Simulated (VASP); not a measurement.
# Ga36N35 (a cell with a defect) in VASP: notebook, part 3 of 3

VASP 6.6.1. The steps go on from the part before.

## Step 4: Relaxation of the atoms, PBE (atoms taken out)

File INCAR:

```
ALGO = Normal
EDIFF = 1E-7
EDIFFG = -0.025
ENCUT = 520
GGA = PE
IBRION = 2
ISIF = 2
ISMEAR = 0
LASPH = True
LCHARG = False
LREAL = Auto
LUSENCCL = False
LWAVE = False
NELECT = 642.0
NELM = 60
NSW = 65
PREC = Accurate
SIGMA = 0.01
```

File KPOINTS:

```
k-points
0
Gamma
  1 1 1
```

File POSCAR:

```
Ga36N35
1.0
    4.8275562240     -8.3615726561      0.0000000000
    4.8275562238      8.3615726562      0.0000000000
    0.0000000000      0.0000000000     10.4863368189
Ga N
36 35
Direct
    0.7777777778      0.2222222222      0.2403094545
    0.7777777778      0.2222222222      0.7509607992
    0.4439975979      0.2230416105      0.2490873428
    0.4444116662      0.2228364334      0.7498277101
    0.1123773460      0.2230416105      0.2490873428
    0.1117581006      0.2228364334      0.7498277101
    0.7769583895      0.5560024021      0.2490873428
    0.7771635666      0.5555883338      0.7498277101
    0.4444444444      0.5555555556      0.2491342125
    0.4444444444      0.5555555556      0.7504175088
    0.1123773460      0.5560024021      0.2490873428
    0.1117581006      0.5555883338      0.7498277101
    0.7769583895      0.8876226540      0.2490873428
    0.7771635666      0.8882418994      0.7498277101
    0.4439975979      0.8876226540      0.2490873428
    0.4444116662      0.8882418994      0.7498277101
    0.1111111111      0.8888888889      0.2492328588
    0.1111111111      0.8888888889      0.7504573040
    0.5534734068      0.1100700367      0.5006778420
    0.5551112124      0.1108889395      0.9988012810
    0.2216022720      0.1098712107      0.5008374959
    0.2220926949      0.1108520566      0.9994392994
    0.8899299633      0.1100700367      0.5006778420
    0.8891110605      0.1108889395      0.9988012810
    0.5549932643      0.4450067357      0.5007959291
    0.5555510561      0.4444489439      0.9994690273
    0.2233468047      0.4450067357      0.5007959291
    0.2222312211      0.4444489439      0.9994690273
    0.8899299633      0.4465265932      0.5006778420
    0.8891110605      0.4448887876      0.9988012810
    0.5549932643      0.7766531953      0.5007959291
    0.5555510561      0.7777687789      0.9994690273
    0.2216022720      0.7783977280      0.5008374959
    0.2220926949      0.7779073051      0.9994392994
    0.8901287893      0.7783977280      0.5008374959
    0.8891479434      0.7779073051      0.9994392994
    0.7777777778      0.2222222222      0.9388636692
    0.4458259291      0.2226699820      0.4377483729
    0.4446937885      0.2218023156      0.9378991038
    0.1101773863      0.2226699820      0.4377483729
    0.1104418604      0.2218023156      0.9378991038
    0.7773300180      0.5541740709      0.4377483729
    0.7781976844      0.5553062115      0.9378991038
    0.4444444444      0.5555555556      0.4375771112
    0.4444444444      0.5555555556      0.9380616614
    0.1101773863      0.5541740709      0.4377483729
    0.1104418604      0.5553062115      0.9378991038
    0.7773300180      0.8898226137      0.4377483729
    0.7781976844      0.8895581396      0.9378991038
    0.4458259291      0.8898226137      0.4377483729
    0.4446937885      0.8895581396      0.9378991038
    0.1111111111      0.8888888889      0.4376063456
    0.1111111111      0.8888888889      0.9380615071
    0.5557212064      0.1111939365      0.1892981749
    0.5565730873      0.1116198770      0.6870382367
    0.2222863907      0.1112394481      0.1878661415
    0.2222366716      0.1111400099      0.6880164765
    0.8888060635      0.1111939365      0.1892981749
    0.8883801230      0.1116198770      0.6870382367
    0.5555898511      0.4444101489      0.1877041978
    0.5554939285      0.4445060715      0.6880591718
    0.2221536311      0.4444101489      0.1877041978
    0.2223454764      0.4445060715      0.6880591718
    0.8888060635      0.4442787936      0.1892981749
    0.8883801230      0.4434269127      0.6870382367
    0.5555898511      0.7778463689      0.1877041978
    0.5554939285      0.7776545236      0.6880591718
    0.2222863907      0.7777136093      0.1878661415
    0.2222366716      0.7777633284      0.6880164765
    0.8887605519      0.7777136093      0.1878661415
    0.8888599901      0.7777633284      0.6880164765
```

The run is started by

```
$ cat potpaw_PBE.64/Ga_d/POTCAR potpaw_PBE.64/N/POTCAR > POTCAR
$ mpirun -np 1 vasp_gam > vasp.out
```

Wall time 4.9 min (1 × NVIDIA H100 80GB with 1 thread of AMD EPYC 7R13 (Zen 3), shared host); peak memory 1.7 GiB.

Results (log left out):

| Item | Value |
| --- | --- |
| Free energy | -428.9744 eV |
| Energy gained by relaxing | 0.0 meV/atom |
| Ionic steps | 2 |
| Largest force after relaxing | 0.016 eV/Å |

Forces on the atoms (eV/Å):
```
Ga   0.000  0.000 -0.003
Ga   0.000  0.000  0.000
Ga   0.002 -0.007 -0.013
Ga   0.003  0.001  0.003
Ga  -0.005  0.005 -0.013
Ga   0.002  0.002  0.003
Ga  -0.002 -0.007 -0.013
Ga  -0.003  0.001  0.003
Ga   0.000  0.000 -0.001
Ga   0.000  0.000  0.002
Ga  -0.007  0.002 -0.013
Ga   0.000 -0.003  0.003
Ga   0.005  0.005 -0.013
Ga  -0.002  0.002  0.003
Ga   0.007  0.002 -0.013
Ga   0.000 -0.003  0.003
Ga   0.000  0.000  0.007
Ga   0.000  0.000 -0.001
Ga   0.004 -0.002  0.010
Ga   0.007 -0.004 -0.005
Ga   0.010  0.006 -0.007
Ga   0.005  0.003  0.013
Ga   0.000  0.005  0.010
Ga   0.000  0.008 -0.005
Ga   0.000 -0.002  0.003
Ga   0.000  0.007  0.011
Ga  -0.002  0.001  0.003
Ga   0.006 -0.003  0.011
Ga  -0.004 -0.002  0.010
Ga  -0.007 -0.004 -0.005
Ga   0.002  0.001  0.003
Ga  -0.006 -0.003  0.011
Ga   0.000 -0.012 -0.007
Ga   0.000 -0.005  0.013
Ga  -0.010  0.006 -0.007
Ga  -0.005  0.003  0.013
N    0.000  0.000 -0.016
N    0.005 -0.005  0.003
N   -0.007  0.013 -0.004
N   -0.002  0.006  0.003
N    0.008 -0.012 -0.004
N   -0.005 -0.005  0.003
N    0.007  0.013 -0.004
N    0.000  0.000  0.011
N    0.000  0.000 -0.004
N   -0.006 -0.002  0.003
N    0.014 -0.001 -0.004
N    0.002  0.006  0.003
N   -0.008 -0.012 -0.004
N    0.006 -0.002  0.003
N   -0.014 -0.001 -0.004
N    0.000  0.000  0.011
N    0.000  0.000  0.003
N   -0.006  0.003  0.000
N   -0.005  0.003 -0.006
N    0.001  0.000  0.009
N    0.000  0.000 -0.007
N    0.000 -0.007  0.000
N    0.000 -0.006 -0.006
N    0.000  0.005  0.004
N    0.000 -0.002 -0.007
N    0.004 -0.002  0.004
N   -0.002  0.001 -0.007
N    0.006  0.003  0.000
N    0.005  0.003 -0.006
N   -0.004 -0.002  0.004
N    0.002  0.001 -0.007
N    0.000 -0.001  0.009
N    0.000  0.000 -0.007
N   -0.001  0.000  0.009
N    0.000  0.000 -0.007
```

The path:
```csv
step,energy change (eV),largest force (eV/Å),pressure (GPa)
1,0.0000,0.0555,-1.83
2,-0.0009,0.0159,-1.82
```

Final structure:
```xyz
71
Lattice="4.8276 -8.3616 0.0000 4.8276 8.3616 0.0000 0.0000 0.0000 10.4863" Properties=species:S:1:pos:R:3 pbc="T T T"
Ga    4.8276   -4.6453    2.5212
Ga    4.8276   -4.6453    7.8726
Ga    3.2204   -1.8473    2.6129
Ga    3.2212   -1.8527    7.8631
Ga    1.6195    0.9254    2.6129
Ga    1.6153    0.9288    7.8631
Ga    6.4347   -1.8473    2.6129
Ga    6.4339   -1.8527    7.8631
Ga    4.8276    0.9291    2.6135
Ga    4.8276    0.9291    7.8686
Ga    3.2267    3.7091    2.6129
Ga    3.2217    3.7111    7.8631
Ga    8.0356    0.9254    2.6129
Ga    8.0398    0.9288    7.8631
Ga    6.4284    3.7091    2.6129
Ga    6.4334    3.7111    7.8631
Ga    4.8276    6.5034    2.6138
Ga    4.8276    6.5034    7.8702
Ga    3.2029   -3.7073    5.2496
Ga    3.2136   -3.7135   10.4717
Ga    1.6010   -0.9338    5.2508
Ga    1.6071   -0.9303   10.4800
Ga    4.8276   -6.5213    5.2496
Ga    4.8276   -6.5089   10.4717
Ga    4.8276   -0.9204    5.2505
Ga    4.8276   -0.9290   10.4801
Ga    3.2259    1.8538    5.2505
Ga    3.2184    1.8581   10.4801
Ga    6.4522   -3.7073    5.2496
Ga    6.4415   -3.7135   10.4717
Ga    6.4292    1.8538    5.2505
Ga    6.4367    1.8581   10.4801
Ga    4.8276    4.6548    5.2508
Ga    4.8276    4.6478   10.4800
Ga    8.0541   -0.9338    5.2508
Ga    8.0481   -0.9303   10.4800
N     4.8276   -4.6453    9.8452
N     3.2284   -1.8667    4.5898
N     3.2178   -1.8631    9.8357
N     1.6067    0.9420    4.5898
N     1.6046    0.9311    9.8357
N     6.4267   -1.8667    4.5898
N     6.4373   -1.8631    9.8357
N     4.8276    0.9291    4.5888
N     4.8276    0.9291    9.8372
N     3.2059    3.7119    4.5898
N     3.2143    3.7192    9.8357
N     8.0484    0.9420    4.5898
N     8.0505    0.9311    9.8357
N     6.4492    3.7119    4.5898
N     6.4408    3.7192    9.8357
N     4.8276    6.5034    4.5901
N     4.8276    6.5034    9.8376
N     3.2195   -3.7169    1.9852
N     3.2270   -3.7212    7.2057
N     1.6097   -0.9288    1.9705
N     1.6091   -0.9291    7.2149
N     4.8276   -6.5021    1.9852
N     4.8276   -6.4935    7.2057
N     4.8276   -0.9296    1.9687
N     4.8276   -0.9277    7.2159
N     3.2179    1.8584    1.9687
N     3.2196    1.8574    7.2159
N     6.4356   -3.7169    1.9852
N     6.4281   -3.7212    7.2057
N     6.4372    1.8584    1.9687
N     6.4356    1.8574    7.2159
N     4.8276    4.6447    1.9705
N     4.8276    4.6454    7.2149
N     8.0454   -0.9288    1.9705
N     8.0460   -0.9291    7.2149
```

Levels at points of the mesh, in eV from the Fermi level:
| k point | band 318 | band 319 | band 320 | band 321 | band 322 | band 323 | band 324 | band 325 |
| --- | --- | --- | --- | --- | --- | --- | --- | --- |
| (0.00, 0.00, 0.00) | -0.51 | -0.16 | -0.05 | -0.05 | 2.02 | 2.71 | 3.18 | 3.18 |

Caveat: the k points lie up to 0.75 Å⁻¹ apart; the cell carries a net charge on a neutralising background, which shifts energy and pressure; the cell differs from its parent crystal (atoms taken out); the cell is charged against a uniform background, so pressure and absolute levels hang on convention.

## Step 5: Relaxation of the atoms, PBE, collinear spin (atoms taken out)

File INCAR:

```
ALGO = Normal
EDIFF = 1E-6
EDIFFG = -0.025
ENCUT = 520
GGA = PE
IBRION = 2
ISIF = 2
ISMEAR = 0
ISPIN = 2
LASPH = T
LCHARG = F
LORBIT = 11
LREAL = Auto
LUSENCCL = F
LWAVE = F
MAGMOM = 0.25 0 0 0 0 0 0 0 0 0 0 0 0 0 0 0 0 0 0.25 0 0 0 0.25 0 0 0 0 0 0.25 0 0 0 0 0 0 0 0 0 0 0 0 0 0 0 0 0 0 0 0 0 0 0 0 0 0 0 0 0 0 0 0 0 0 0 0 0 0 0 0 0 0
NELM = 150
NSW = 65
PREC = Accurate
SIGMA = 0.01
```

KPOINTS is that of step 4.

File POSCAR:

```
Ga36N35
1.0
    4.8275562240     -8.3615726561      0.0000000000
    4.8275562238      8.3615726562      0.0000000000
    0.0000000000      0.0000000000     10.4863368189
Ga N
36 35
Direct
    0.7777777778      0.2222222222      0.2495674315
    0.7777777778      0.2222222222      0.7495674315
    0.4444444444      0.2222222222      0.2495674315
    0.4444444444      0.2222222222      0.7495674315
    0.1111111111      0.2222222222      0.2495674315
    0.1111111111      0.2222222222      0.7495674315
    0.7777777778      0.5555555556      0.2495674315
    0.7777777778      0.5555555556      0.7495674315
    0.4444444444      0.5555555556      0.2495674315
    0.4444444444      0.5555555556      0.7495674315
    0.1111111111      0.5555555556      0.2495674315
    0.1111111111      0.5555555556      0.7495674315
    0.7777777778      0.8888888889      0.2495674315
    0.7777777778      0.8888888889      0.7495674315
    0.4444444444      0.8888888889      0.2495674315
    0.4444444444      0.8888888889      0.7495674315
    0.1111111111      0.8888888889      0.2495674315
    0.1111111111      0.8888888889      0.7495674315
    0.5555555556      0.1111111111      0.4995674315
    0.5555555556      0.1111111111      0.9995674315
    0.2222222222      0.1111111111      0.4995674315
    0.2222222222      0.1111111111      0.9995674315
    0.8888888889      0.1111111111      0.4995674315
    0.8888888889      0.1111111111      0.9995674315
    0.5555555556      0.4444444444      0.4995674315
    0.5555555556      0.4444444444      0.9995674315
    0.2222222222      0.4444444444      0.4995674315
    0.2222222222      0.4444444444      0.9995674315
    0.8888888889      0.4444444444      0.4995674315
    0.8888888889      0.4444444444      0.9995674315
    0.5555555556      0.7777777778      0.4995674315
    0.5555555556      0.7777777778      0.9995674315
    0.2222222222      0.7777777778      0.4995674315
    0.2222222222      0.7777777778      0.9995674315
    0.8888888889      0.7777777778      0.4995674315
    0.8888888889      0.7777777778      0.9995674315
    0.7777777778      0.2222222222      0.9379325685
    0.4444444444      0.2222222222      0.4379325685
    0.4444444444      0.2222222222      0.9379325685
    0.1111111111      0.2222222222      0.4379325685
    0.1111111111      0.2222222222      0.9379325685
    0.7777777778      0.5555555556      0.4379325685
    0.7777777778      0.5555555556      0.9379325685
    0.4444444444      0.5555555556      0.4379325685
    0.4444444444      0.5555555556      0.9379325685
    0.1111111111      0.5555555556      0.4379325685
    0.1111111111      0.5555555556      0.9379325685
    0.7777777778      0.8888888889      0.4379325685
    0.7777777778      0.8888888889      0.9379325685
    0.4444444444      0.8888888889      0.4379325685
    0.4444444444      0.8888888889      0.9379325685
    0.1111111111      0.8888888889      0.4379325685
    0.1111111111      0.8888888889      0.9379325685
    0.5555555556      0.1111111111      0.1879325685
    0.5555555556      0.1111111111      0.6879325685
    0.2222222222      0.1111111111      0.1879325685
    0.2222222222      0.1111111111      0.6879325685
    0.8888888889      0.1111111111      0.1879325685
    0.8888888889      0.1111111111      0.6879325685
    0.5555555556      0.4444444444      0.1879325685
    0.5555555556      0.4444444444      0.6879325685
    0.2222222222      0.4444444444      0.1879325685
    0.2222222222      0.4444444444      0.6879325685
    0.8888888889      0.4444444444      0.1879325685
    0.8888888889      0.4444444444      0.6879325685
    0.5555555556      0.7777777778      0.1879325685
    0.5555555556      0.7777777778      0.6879325685
    0.2222222222      0.7777777778      0.1879325685
    0.2222222222      0.7777777778      0.6879325685
    0.8888888889      0.7777777778      0.1879325685
    0.8888888889      0.7777777778      0.6879325685
```

The run is started by

```
$ cat potpaw_PBE.64/Ga_d/POTCAR potpaw_PBE.64/N/POTCAR > POTCAR
$ mpirun -np 1 vasp_gam > vasp.out
```

Run time: 42 min. Hardware: 1 × NVIDIA H100 80GB with 1 thread of AMD EPYC 7R13 (Zen 3), shared host; peak memory 1.9 GiB.

The run converged. Its results:

```yaml
Free_energy: -421.9622 eV
Energy_gained_by_relaxing: 1.8 meV/atom
Ionic_steps: 14
Pressure_after_relaxing: 1.3 GPa
Largest_force_after_relaxing: 0.020 eV/Å
Net_moment: -1.00 μB per cell
Valence_electrons_inside_the_program's_atomic_spheres: Ga 11.74, 11.81, 11.80, 11.71, 11.79 (each value once); N 3.74, 3.72, 3.73 (each value once)
```

Forces in eV/Å, atoms in the order of the input:
```
Ga   0.000  0.000 -0.019
Ga   0.000  0.000  0.007
Ga   0.000 -0.003  0.000
Ga   0.001  0.002 -0.005
Ga  -0.002  0.002  0.000
Ga   0.002  0.000 -0.005
Ga   0.000 -0.003  0.000
Ga  -0.001  0.002 -0.005
Ga   0.000  0.000  0.020
Ga   0.000  0.000  0.000
Ga  -0.003  0.001  0.000
Ga   0.001 -0.002 -0.005
Ga   0.002  0.002  0.000
Ga  -0.002  0.000 -0.005
Ga   0.003  0.001  0.000
Ga  -0.001 -0.002 -0.005
Ga   0.000  0.000  0.009
Ga   0.000  0.000 -0.005
Ga   0.008 -0.005  0.005
Ga   0.001 -0.001 -0.003
Ga  -0.001  0.000 -0.004
Ga   0.001  0.000  0.003
Ga   0.000  0.010  0.005
Ga   0.000  0.001 -0.003
Ga   0.000  0.003 -0.006
Ga   0.000 -0.002  0.000
Ga   0.003 -0.002 -0.006
Ga  -0.002  0.001  0.000
Ga  -0.008 -0.005  0.005
Ga  -0.001 -0.001 -0.003
Ga  -0.003 -0.002 -0.006
Ga   0.002  0.001  0.000
Ga   0.000  0.001 -0.004
Ga   0.000 -0.001  0.003
Ga   0.001  0.000 -0.004
Ga  -0.001  0.000  0.003
N    0.000  0.000 -0.006
N    0.004 -0.005  0.003
N    0.000 -0.002  0.000
N   -0.003  0.006  0.003
N   -0.001  0.001  0.000
N   -0.004 -0.005  0.003
N    0.000 -0.002  0.000
N    0.000  0.000  0.003
N    0.000  0.000  0.004
N   -0.006 -0.001  0.003
N   -0.002  0.000  0.000
N    0.003  0.006  0.003
N    0.001  0.001  0.000
N    0.006 -0.001  0.003
N    0.002  0.000  0.000
N    0.000  0.000  0.004
N    0.000  0.000  0.011
N    0.005 -0.003 -0.006
N    0.006 -0.004  0.001
N    0.005  0.003  0.007
N    0.002  0.001 -0.004
N    0.000  0.006 -0.006
N    0.000  0.007  0.001
N    0.000 -0.004  0.007
N    0.000  0.001 -0.008
N   -0.004  0.002  0.007
N    0.001  0.000 -0.008
N   -0.005 -0.003 -0.006
N   -0.006 -0.004  0.001
N    0.004  0.002  0.007
N   -0.001  0.000 -0.008
N    0.000 -0.006  0.007
N    0.000 -0.002 -0.004
N   -0.005  0.003  0.007
N   -0.002  0.001 -0.004
```

Stress tensor (GPa, compression positive):
```
1.59 0.00 0.00
0.00 1.59 0.00
0.00 0.00 0.69
```

The path:
| step | energy change (eV) | largest force (eV/Å) | pressure (GPa) |
| --- | --- | --- | --- |
| 1 | 0.0000 | 0.6968 | 1.08 |
| 2 | -0.0936 | 0.2493 | 1.26 |
| 3 | -0.1121 | 0.3010 | 1.20 |
| 4 | -0.1211 | 0.1611 | 1.23 |
| 5 | -0.1216 | 0.1185 | 1.24 |
| 6 | -0.1244 | 0.0784 | 1.26 |
| 7 | -0.1247 | 0.0602 | 1.27 |
| 8 | -0.1258 | 0.0442 | 1.28 |
| 9 | -0.1259 | 0.0369 | 1.28 |
| 10 | -0.1264 | 0.0338 | 1.28 |
| 11 | -0.1265 | 0.0332 | 1.29 |
| 12 | -0.1264 | 0.0396 | 1.29 |
| 13 | -0.1265 | 0.0324 | 1.29 |
| 14 | -0.1270 | 0.0200 | 1.29 |

Final structure:
```xyz
71
Lattice="4.8276 -8.3616 0.0000 4.8276 8.3616 0.0000 0.0000 0.0000 10.4863" Properties=species:S:1:pos:R:3 pbc="T T T"
Ga    4.8276   -4.6453    2.5316
Ga    4.8276   -4.6453    7.8742
Ga    3.2198   -1.8466    2.6112
Ga    3.2211   -1.8533    7.8633
Ga    1.6199    0.9246    2.6112
Ga    1.6147    0.9290    7.8633
Ga    6.4353   -1.8466    2.6112
Ga    6.4340   -1.8533    7.8633
Ga    4.8276    0.9291    2.6103
Ga    4.8276    0.9291    7.8686
Ga    3.2276    3.7092    2.6112
Ga    3.2212    3.7115    7.8633
Ga    8.0352    0.9246    2.6112
Ga    8.0404    0.9290    7.8633
Ga    6.4275    3.7092    2.6112
Ga    6.4339    3.7115    7.8633
Ga    4.8276    6.5034    2.6128
Ga    4.8276    6.5034    7.8691
Ga    3.2010   -3.7062    5.2489
Ga    3.2159   -3.7148   10.4763
Ga    1.5999   -0.9344    5.2526
Ga    1.6071   -0.9303   10.4792
Ga    4.8276   -6.5235    5.2489
Ga    4.8276   -6.5063   10.4763
Ga    4.8276   -0.9192    5.2519
Ga    4.8276   -0.9289   10.4798
Ga    3.2269    1.8532    5.2519
Ga    3.2185    1.8580   10.4798
Ga    6.4541   -3.7062    5.2489
Ga    6.4392   -3.7148   10.4763
Ga    6.4282    1.8532    5.2519
Ga    6.4366    1.8580   10.4798
Ga    4.8276    4.6561    5.2526
Ga    4.8276    4.6477   10.4792
Ga    8.0552   -0.9344    5.2526
Ga    8.0480   -0.9303   10.4792
N     4.8276   -4.6453    9.8455
N     3.2269   -1.8646    4.5895
N     3.2175   -1.8644    9.8355
N     1.6078    0.9397    4.5895
N     1.6033    0.9314    9.8355
N     6.4282   -1.8646    4.5895
N     6.4376   -1.8644    9.8355
N     4.8276    0.9291    4.5875
N     4.8276    0.9291    9.8360
N     3.2085    3.7121    4.5895
N     3.2134    3.7201    9.8355
N     8.0473    0.9397    4.5895
N     8.0518    0.9314    9.8355
N     6.4467    3.7121    4.5895
N     6.4417    3.7201    9.8355
N     4.8276    6.5034    4.5885
N     4.8276    6.5034    9.8355
N     3.2200   -3.7172    1.9887
N     3.2253   -3.7203    7.2035
N     1.6095   -0.9289    1.9685
N     1.6094   -0.9289    7.2152
N     4.8276   -6.5016    1.9887
N     4.8276   -6.4954    7.2035
N     4.8276   -0.9294    1.9669
N     4.8276   -0.9283    7.2158
N     3.2181    1.8583    1.9669
N     3.2190    1.8578    7.2158
N     6.4351   -3.7172    1.9887
N     6.4298   -3.7203    7.2035
N     6.4370    1.8583    1.9669
N     6.4361    1.8578    7.2158
N     4.8276    4.6449    1.9685
N     4.8276    4.6451    7.2152
N     8.0456   -0.9289    1.9685
N     8.0457   -0.9289    7.2152
```

Levels at points of the mesh, in eV from the Fermi level:
Spin up:
```
           k point  band 317  band 318  band 319  band 320  band 321  band 322  band 323  band 324  band 325  band 326
(0.00, 0.00, 0.00)     -2.50     -2.50     -2.16     -2.04     -2.04      0.03      0.69      1.17      1.17      2.05
```
Spin down:
```
           k point  band 319  band 320  band 321  band 322  band 323  band 324  band 325  band 326
(0.00, 0.00, 0.00)     -2.17     -2.05     -2.05     -0.03      0.68      1.15      1.15      2.03
```

Caveat: the k points lie up to 0.75 Å⁻¹ apart; the cell differs from its parent crystal (atoms taken out).
